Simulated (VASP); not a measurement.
# Au (C2/m) in VASP: single point with PBEsol

Aim: the single point of Au with PBEsol.

Program: VASP 6.6.1. These are calculated values, not measurements. Logs are shortened: lines on timing, memory, paths and dates and some standing lists are left out, and cuts for length are marked.

### 1 The cell of the first run

It takes space group C2/m (No. 12, monoclinic). The conventional cell has a = 4.753 Å, b = 2.744 Å, c = 2.945 Å, α = 90.00°, β = 121.01°, γ = 90.00°. Au (site symmetry 2/m) has 12 Au at 2.74 to 3.00 Å within 3.6 Å.

### 2 Single point, PBEsol

Input file INCAR:

```
PREC     = Accurate       # precision mode
ENCUT    = 500            # plane-wave cutoff, eV
EDIFF    = 1E-6           # SCF threshold, eV
ISMEAR   = 0              # smearing method
SIGMA    = 0.1            # smearing width, eV
LREAL    = False          # projectors in reciprocal space
LASPH    = True           # aspherical terms in the spheres
NELM     = 120            # most SCF steps
ALGO     = Normal         # electronic algorithm
ISIF     = 2              # what is computed and relaxed
LWAVE    = False          # write WAVECAR
LCHARG   = True           # write CHGCAR
GGA      = PS             # functional
LELF     = True           # ELF
LVHAR    = True         
NBANDS   = 12             # bands
GGA_COMPAT= False
```

Input file KPOINTS:

```
regular mesh
0
Gamma
  15 15 14
```

Input file POSCAR:

```
Au
1.0
    2.7437837754     -0.0001056357     -0.0316869438
   -1.3719833709      2.3763449055      0.0000000000
    1.3429128857      0.7753311161      2.5039406671
Au
1
Direct
    0.0000000000      0.0000000000      0.0000000000
```

Potentials or basis: VASP PAW PBE potentials, release 64 (Au).

The run is started by

```sh
> cat potpaw_PBE.64/Au/POTCAR > POTCAR
> mpirun -np 1 vasp_std > vasp.out
```

OUTCAR:

```text
PREC = Accurate
   ENCUT = 500
   EDIFF = 1E-6
   ISMEAR = 0
   LREAL = False
   LASPH = True
   NELM = 120
   ISIF = 2
   GGA = PS

 ion  position               nearest neighbor table
   1  0.000  0.000  0.000-

  LATTYP: Found a base centered monoclinic cell.
 ALAT       =     4.7526898109
 B/A-ratio  =     0.5773502692
 C/A-ratio  =     0.6196936602
 COS(beta)  =    -0.5151195071

  Lattice vectors:

 A1 = (  -2.7437837754,   0.0001056357,   0.0316869438)
 A2 = (  -1.3718004045,  -2.3762392698,   0.0316869438)
 A3 = (   1.3429128857,   0.7753311161,   2.5039406671)

Analysis of symmetry for initial positions (statically):
=====================================================================
 Subroutine PRICEL returns:
 Original cell was already a primitive cell.

 Routine SETGRP: Setting up the symmetry group for a
 base centered monoclinic supercell.

 Subroutine GETGRP returns: Found  4 space group operations
 (whereof  4 operations were pure point group operations)
 out of a pool of  4 trial point group operations.

The static configuration has the point symmetry C_2h.

Analysis of symmetry for dynamics (positions and initial velocities):
=====================================================================
 Subroutine PRICEL returns:
 Original cell was already a primitive cell.

 Routine SETGRP: Setting up the symmetry group for a
 base centered monoclinic supercell.

 Subroutine GETGRP returns: Found  4 space group operations
 (whereof  4 operations were pure point group operations)
 out of a pool of  4 trial point group operations.

The dynamic configuration has the point symmetry C_2h.

 Subroutine INISYM returns: Found  4 space group operations
 (whereof  4 operations are pure point group operations),
 and found     1 'primitive' translations

----------------------------------------------------------------------------------------

                                     Primitive cell

  volume of cell :      16.4606

  direct lattice vectors                    reciprocal lattice vectors
     2.743783775 -0.000105636 -0.031686944     0.361482990  0.208702302 -0.258493966
    -1.371983371  2.376344905  0.000000000    -0.001476457  0.419961902 -0.129246983
     1.342912886  0.775331116  2.503940667     0.004574506  0.002641092  0.396099288

  length of vectors
     2.743966742  2.743966742  2.945211745     0.490964085  0.439402960  0.396134507

  position of ions in fractional coordinates (direct lattice)
     0.000000000  0.000000000  0.000000000

  ion indices of the primitive-cell ions
   primitive index   ion index
                 1           1

----------------------------------------------------------------------------------------

 KPOINTS: regular mesh

Automatic generation of k-mesh.
 Grid dimensions read from file:
 generate k-points for:   15   15   14

 Generating k-lattice:

  Cartesian coordinates                     Fractional coordinates (reciprocal lattice)
     0.024098866  0.013913487 -0.017232931     0.066666667  0.000000000  0.000000000
    -0.000098430  0.027997460 -0.008616466    -0.000000000  0.066666667  0.000000000
     0.000326750  0.000188649  0.028292806     0.000000000  0.000000000  0.071428571

  Length of vectors
     0.032730939  0.029293531  0.028295322

  Shift w.r.t. Gamma in fractional coordinates (k-lattice)
     0.000000000  0.000000000  0.000000000

 Subroutine IBZKPT returns following result:
 ===========================================

 Found    848 irreducible k-points:

 Following reciprocal coordinates:
            Coordinates               Weight
  0.000000  0.000000  0.000000      1.000000
  0.066667  0.000000 -0.000000      2.000000
  0.133333 -0.000000 -0.000000      2.000000
  0.200000 -0.000000 -0.000000      2.000000
  0.266667 -0.000000 -0.000000      2.000000
  0.333333 -0.000000 -0.000000      2.000000
[... 16 lines left out ...]
  0.400000  0.133333  0.000000      4.000000
 -0.066667  0.133333  0.000000      2.000000
 [... further k-points ...]
   k-points           NKPTS =    848   k-points in BZ     NKDIM =    848   number of bands    NBANDS=     12
   number of dos      NEDOS =    301   number of ions     NIONS =      1
   total plane-waves  NPLWV =   9600
   dimension x,y,z NGX =    20 NGY =   20 NGZ =   24
   dimension x,y,z NGXF=    40 NGYF=   40 NGZF=   48
   ions per type =               1
   NGX,Y,Z   is equivalent  to a cutoff of  12.12, 12.12, 13.55 a.u.
   NGXF,Y,Z  is equivalent  to a cutoff of  24.23, 24.23, 27.09 a.u.
 SYSTEM =  unknown system
   PREC   = accura    normal or accurate (medium, high low for compatibility)
   ISTART =      0    job   : 0-new  1-cont  2-samecut
   ICHARG =      2    charge: 1-file 2-atom 10-const
   ISPIN  =      1    spin polarized calculation?
   LNONCOLLINEAR =      F non collinear calculations
   LSORBIT =      F    spin-orbit coupling
   LASPH  =      T    aspherical Exc in radial PAW
   ENCUT  =  500.0 eV  36.75 Ry    6.06 a.u.   5.00  5.00  5.37*2*pi/ulx,y,z
   NELM   =    120;   NELMIN=  2; NELMDL= -5     # of ELM steps
   EDIFF  = 0.1E-05   stopping-criterion for ELM
   LREAL  =      F    real-space projection
   EDIFFG = 0.1E-04   stopping-criterion for IOM
   NSW    =      0    number of steps for IOM
   IBRION =     -1    ionic relax: 0-MD 1-quasi-New 2-CG
   NFREE  =      0    steps in history (QN), initial steepest desc. (CG)
   ISIF   =      2    stress and relaxation
   ISYM   =      2    0-nonsym 1-usesym 2-fastsym
   POTIM  = 0.5000    time-step for ionic-motion
   TEBEG  =    0.0;   TEEND  =   0.0 temperature during run
   PSTRESS=    0.0 pullay stress
   NELECT =      11.0000    total number of electrons
   NUPDOWN=      -1.0000    fix difference up-down
   EMIN   =  10.00;   EMAX   =-10.00  energy-range for DOS
   EFERMI =   0.00;   METHOD = LEGACY
   ISMEAR =     0;   SIGMA  =   0.10  broadening in eV -4-tet -1-fermi 0-gaus
   EFERMI_NEDOS =   21; number of points for ismear=-14 and -15
   IALGO  =     38    algorithm
   IMIX   =      4    mixing-type and parameters
     AMIX     =   0.40;   BMIX     =  1.00
     AMIX_MAG =   1.60;   BMIX_MAG =  1.00
  volume/ion in A,a.u.               =      16.46       111.08
  Fermi-wavevector in a.u.,A,eV,Ry     =   1.431278  2.704722 27.872287  2.048555
  Thomas-Fermi vector in A             =   2.551031
   LORBIT       =      0    0 simple, 1 ext, 2 COOP (PROOUT), +10 PAW based schemes
   GGA     = PS    functional components
   LHFCALC =     F    Hartree Fock is set to
   AEXX    =    0.0000 exact exchange contribution
   IVDW    =     0    specifies the selected vdW correction
   LEPSILON=     F    determine dielectric tensor
   LRPA    =     F    only Hartree local field effects (RPA)
 non-spin polarized calculation
 Gauss-broadening in eV      SIGMA  =   0.10
  energy-cutoff  :      500.00
  volume of cell :       16.46
 maximum number of plane-waves:       431
   NGX =  9   NGY =  9   NGZ = 11

 number of electron      11.0000001 magnetization

 Free energy of the ion-electron system (eV)
  ---------------------------------------------------
  ext. energy  EPLUGINS =         0.00000000
  ---------------------------------------------------
  free energy    TOTEN  =        -3.85714337 eV

  energy without entropy =       -3.85508899  energy(sigma->0) =       -3.85611618

 E-fermi :   9.8196     XC(G=0): -13.0760

 val. band max:        9.7973077300   @ k =   0.1333   0.3333   0.3571
 cond. band min:       9.8225511139   @ k =   0.3333   0.1333   0.0714
 fundamental gap:      0.0252433839
 Fermi energy:         9.8195704612

 k-point     1 :       0.0000    0.0000    0.0000
  band No.  band energies     occupation
      1      -0.4512      2.00000
      2       4.2559      2.00000
      3       5.1238      2.00000
      4       5.1712      2.00000
      5       6.7336      2.00000
      6       6.9034      2.00000
      7      23.5314      0.00000
      8      26.7045      0.00000
      9      29.9046      0.00000
     10      30.0617      0.00000
     11      33.0241      0.00000
     12      36.6529      0.00000

 k-point     2 :       0.0667    0.0000   -0.0000
  band No.  band energies     occupation
      1      -0.2395      2.00000
      2       4.2906      2.00000
      3       5.1244      2.00000
      4       5.2307      2.00000
      5       6.6032      2.00000
      6       6.9336      2.00000
      7      23.7147      0.00000
      8      26.6767      0.00000
      9      29.3458      0.00000
     10      29.7964      0.00000
     11      33.7235      0.00000
     12      35.9651      0.00000

 k-point     3 :       0.1333   -0.0000   -0.0000
  band No.  band energies     occupation
      1       0.3727      2.00000
      2       4.2615      2.00000
      3       5.1342      2.00000
      4       5.5441      2.00000
      5       6.2766      2.00000
      6       7.0209      2.00000
      7      24.0770      0.00000
      8      26.6859      0.00000
      9      28.1493      0.00000
     10      29.1765      0.00000
     11      33.1638      0.00000
     12      34.8703      0.00000
[... 286 lines left out ...]
 k-point    23 :       0.4000    0.1333    0.0000
  band No.  band energies     occupation
      1       2.7441      2.00000
      2       3.0608      2.00000
      3       6.8925      2.00000
      4       7.3988      2.00000
      5       7.9574      2.00000
      6      11.8993      0.00000
      7      15.9438      0.00000
      8      19.8091      0.00000
      9      20.1415      0.00000
     10      27.7060      0.00000
     11      32.4480      0.00000
     12      36.6243      0.00000

 k-point    24 :      -0.0667    0.1333    0.0000
  band No.  band energies     occupation
      1       0.0222      2.00000
      2       4.4502      2.00000
      3       4.9064      2.00000
      4       5.4581      2.00000
      5       6.6401      2.00000
      6       6.6910      2.00000
      7      24.2815      0.00000
      8      27.0512      0.00000
      9      27.5171      0.00000
     10      30.3972      0.00000
     11      33.6848      0.00000
     12      35.7428      0.00000

 [... further k-points ...]
[... 5 lines left out ...]
  --------------------------------------------------------------------------------------
  -------------------------------------------------------------------------------------
  Total        1.5059827      1.4907440     -0.0320242      0.0131971     -0.0121825     -0.0211006
  in kB      146.5834475    145.1001996     -3.1170472      1.2845304     -1.1857693     -2.0538100
  external PRESSURE =      96.1888666 kB  Pullay stress =       0.0000000 kB

 VOLUME and BASIS-vectors are now :
 -----------------------------------------------------------------------------
  energy-cutoff  :      500.00
  volume of cell :       16.46
      direct lattice vectors                 reciprocal lattice vectors
     2.743783775 -0.000105636 -0.031686944     0.361482990  0.208702302 -0.258493966
    -1.371983371  2.376344905  0.000000000    -0.001476457  0.419961902 -0.129246983
     1.342912886  0.775331116  2.503940667     0.004574506  0.002641092  0.396099288

 POSITION                                       TOTAL-FORCE (eV/Angst)
 -----------------------------------------------------------------------------------
      0.00000      0.00000      0.00000        -0.000000     -0.000000      0.000000
 -----------------------------------------------------------------------------------
    total drift:                                0.000000      0.000000     -0.000000

  FREE ENERGIE OF THE ION-ELECTRON SYSTEM (eV)
  ---------------------------------------------------
  free  energy   TOTEN  =        -3.8571433736 eV

  energy  without entropy=       -3.8550889935  energy(sigma->0) =       -3.85611618
```

Run time: 2.3 min. Hardware: 1 thread of Intel Xeon 8481C, shared host; peak memory 0.26 GiB.

What came out:

```yaml
Free_energy: -3.8571 eV
Pressure: 9.6 GPa
Band_gap_on_the_k_mesh: zero (an odd number of electrons rules out a gap without spin polarisation)
```

Levels at points of the mesh, in eV from the Fermi level:
| k point | band 4 | band 5 | band 6 | band 7 | band 8 | band 9 |
| --- | --- | --- | --- | --- | --- | --- |
| (0.00, 0.00, 0.00) | -4.65 | -3.09 | -2.92 | 13.71 | 16.88 | 20.09 |
| (0.00, 0.00, 0.50) | -2.12 | -1.99 | -1.92 | 1.77 | 14.86 | 19.32 |

Caveat: the stress differs along the axes, from -0 to 15 GPa; the PAW data sets were made with another functional, which shifts forces and pressure a little; spin-orbit coupling is left out, which moves the levels of the heavy elements.

The gap in the log of VASP goes by the Fermi energy; the results here count the filled bands.